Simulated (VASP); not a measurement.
Runs of VASP 6.6.1 on AlN. Symmetry: F-43m, No. 216, cubic system. The conventional cell has a = 4.370 Å, b = 4.370 Å, c = 4.370 Å, α = 90.00°, β = 90.00°, γ = 90.00°. Al (site symmetry -43m) has 4 N at 1.89 Å within 2.5 Å. Within 2.5 Å of N (site symmetry -43m) lie 4 Al at 1.89 Å. 

```csv
level,k mesh,cutoff (eV),smearing,grid for exact exchange (PRECFOCK),share of exact exchange,screening parameter,gap on the mesh (eV),pressure (GPa)
PBE,8 × 8 × 8,600,methfessel-paxton 0.5 eV,-,-,-,3.32,4.2
HSE06,4 × 4 × 4,520,gaussian 0.01 eV,Normal,0.25,0.2079 1/Å,4.55,(a)
PBE,8 × 8 × 8,600,gaussian 0.01 eV,-,-,-,3.32,4.2
PBE,4 × 4 × 4,600,gaussian 0.01 eV,-,-,-,3.29,4.2
PBE,8 × 8 × 8,600,gaussian 0.001 eV,-,-,-,3.32,4.2
```

Alike in all rows: task single point; potentials or basis VASP PAW PBE potentials, release 64 (Al, N); no spin polarisation; cell as given.

**Question.** Fill in the values left out.

**Answer.** (a) -0.8.

Caveats: some runs use coarse meshes; the cell stands under pressure (at least some runs); the PAW data sets were made with another functional, which shifts forces and pressure a little (at least some runs).

A k mesh can miss the band edges.

Wall time of the runs with 2 atoms in the input: PBE single point (4 runs), 2.9 to 16 s each; HSE06 single point, 56 s. They ran on one MPI rank of Intel Xeon 8481C. Launch command: `mpirun -np 1 vasp_std > vasp.out`. Each time covers all that its run computed. The hosts were shared, so the times are rough.
